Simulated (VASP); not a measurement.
Al: single point with PBEsol

The system is Al, a slab with vacuum.

```
Al
1.0
     2.83960    0.00000    0.00000
    -1.41980    2.45916    0.00000
     0.00000    0.00000   25.27410
Al
5
Direct
  0.83333 0.16667 0.31429
  0.16667 0.83333 0.40740
  0.50000 0.50000 0.50000
  0.83333 0.16667 0.59260
  0.16667 0.83333 0.68571
```

```json
{
  "Program": "VASP 6.6.1",
  "Task": "single point",
  "Functional": "PBEsol",
  "Potentials or basis": "VASP PAW PBE potentials, release 64 (Al)",
  "Cutoff": "520 eV",
  "k mesh": "15 × 15 × 1",
  "Occupations": "fermi-dirac, width 0.1 eV",
  "Spin": "no spin polarisation"
}
```

```json
{"Largest force": "0.004 eV/Å", "Band gap on the k mesh": "zero (an odd number of electrons rules out a gap without spin polarisation)"}
```

Forces on the atoms (eV/Å):
```
Al   0.000  0.000 -0.004
Al   0.000  0.000  0.000
Al   0.000  0.000  0.000
Al   0.000  0.000  0.000
Al   0.000  0.000  0.004
```

Levels at points of the mesh, in eV from the Fermi level:
```csv
k point,band 4,band 5,band 6,band 7,band 8,band 9,band 10,band 11
"(0.00, 0.00, 0.00)",-7.64,-5.74,-3.68,-1.28,1.08,3.01,4.06,4.28
```

Wall time 2.3 min on 1 thread of AMD EPYC 7R43 64-Core Processor (Zen 3), on a shared host, peak memory 0.28 GiB.

Caveat: there is no dipole correction, which matters where the two faces differ; the PAW data sets were made with another functional, which shifts forces and pressure a little.
